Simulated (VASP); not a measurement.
Set up this calculation in VASP 6.6.1, as the native input.

```
Task                   : electric field gradients
Functional             : PBEsol
Potentials or basis    : VASP PAW PBE potentials, release 64 (Sb)
Cutoff                 : 400 eV
k mesh                 : 12 × 12 × 7
Occupations            : fermi-dirac, width 0.05 eV
Spin                   : no spin polarisation
Dipole correction      : no
Further INCAR settings : ALGO = Normal; EDIFF = 1e-08; NBANDS = 12
```

The structure of Sb lies in POSCAR:

```
Sb
1.0
    3.3690001795      0.0000000000      0.0000000000
   -1.6845000898      2.9176397408      0.0000000000
    0.0000000000      0.0000000000      5.2767000000
Sb
2
Direct
    0.3333333333      0.6666666667      0.2500000000
    0.6666666667      0.3333333333      0.7500000000
```

This isn't the form of Sb at room conditions, which is rhombohedral.

This cell differs from its parent crystal: zz strain of -1 %.

These files were run (other wordings do the same):

INCAR

```
SYSTEM = Sb
PREC = Accurate ; ENCUT = 400
EDIFF = 1E-8 ; ISMEAR = -1
SIGMA = 0.05 ; LREAL = .FALSE.
LASPH = .TRUE. ; NELM = 120
ALGO = Normal ; ISIF = 2
LWAVE = .FALSE. ; LCHARG = .FALSE.
GGA = PS ; LEFG = .TRUE.
NBANDS = 12 ; GGA_COMPAT = .FALSE.
```

KPOINTS

```
regular mesh
0
G
  12 12 7
  0 0 0
```

Potentials or basis: VASP PAW PBE potentials, release 64 (Sb).

Run with:

```sh
$ cat potpaw_PBE.64/Sb/POTCAR > POTCAR
$ mpirun -np 1 vasp_std > vasp.out
```

It gave:

* Pressure: 0.5 GPa
* Band gap on the k mesh: zero (bands 5 and 6 overlap by 6.95 eV)
* Largest electric field gradient by atom: Sb +19.6 V/Å²

Caveat: the cell differs from its parent crystal (zz strain of -1 %); without QUAD_EFG the Cq values of the log hold for a quadrupole moment of 1 mb, not for the nuclei; the PAW data sets were made with another functional, which shifts forces and pressure a little; spin-orbit coupling is left out, which moves the levels of the heavy elements.

Run time: 12 s on 1 thread of Intel Xeon 8481C (shared host), peak memory 0.17 GiB.
